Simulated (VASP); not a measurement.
A run of VASP 6.6.1:

INCAR

```
PREC     = Accurate       # precision mode
ENCUT    = 600            # plane-wave cutoff, eV
EDIFF    = 1E-6           # SCF threshold, eV
ISMEAR   = 0              # smearing method
SIGMA    = 0.15           # smearing width, eV
LREAL    = F              # projectors in reciprocal space
LASPH    = T              # aspherical terms in the spheres
NELM     = 120            # most SCF steps
ALGO     = Normal         # electronic algorithm
ISIF     = 2              # what is computed and relaxed
LWAVE    = F              # write WAVECAR
LCHARG   = T              # write CHGCAR
GGA      = PE             # functional
LELF     = T              # ELF
LVHAR    = T            
NBANDS   = 26             # bands
GGA_COMPAT= F
```

KPOINTS

```
Automatic mesh
0
Gamma
  4 4 4
```

The input POSCAR:

```
Mg2ZnTeS2
1.0
   -1.9145946243      1.9145946243      8.4025700349
    1.9145946243     -1.9145946243      8.4025700349
    1.9145946243      1.9145946243     -8.4025700349
Mg Zn Te S
2 1 1 2
Direct
    0.8208085623      0.8208085623      0.0000000000
    0.1791914377      0.1791914377      0.0000000000
    0.5000000000      0.5000000000      0.0000000000
    0.0000000000      0.0000000000      0.0000000000
    0.6704178191      0.6704178191      0.0000000000
    0.3295821809      0.3295821809      0.0000000000
```

Potentials or basis: VASP PAW PBE potentials, release 64 (Mg, Zn, Te, S).

Run with:

```sh
$ cat potpaw_PBE.64/Mg/POTCAR potpaw_PBE.64/Zn/POTCAR potpaw_PBE.64/Te/POTCAR potpaw_PBE.64/S/POTCAR > POTCAR
$ mpirun -np 1 vasp_std > vasp.out
```

Hardware: 1 thread of Intel Xeon 8481C, with other jobs on the host.

Question: How long does it take, and how much memory?

Answer: Wall time 6 min on 1 thread of Intel Xeon 8481C, with other jobs on the host, peak memory 0.76 GiB. Counts: scf iterations 13, k points 13.
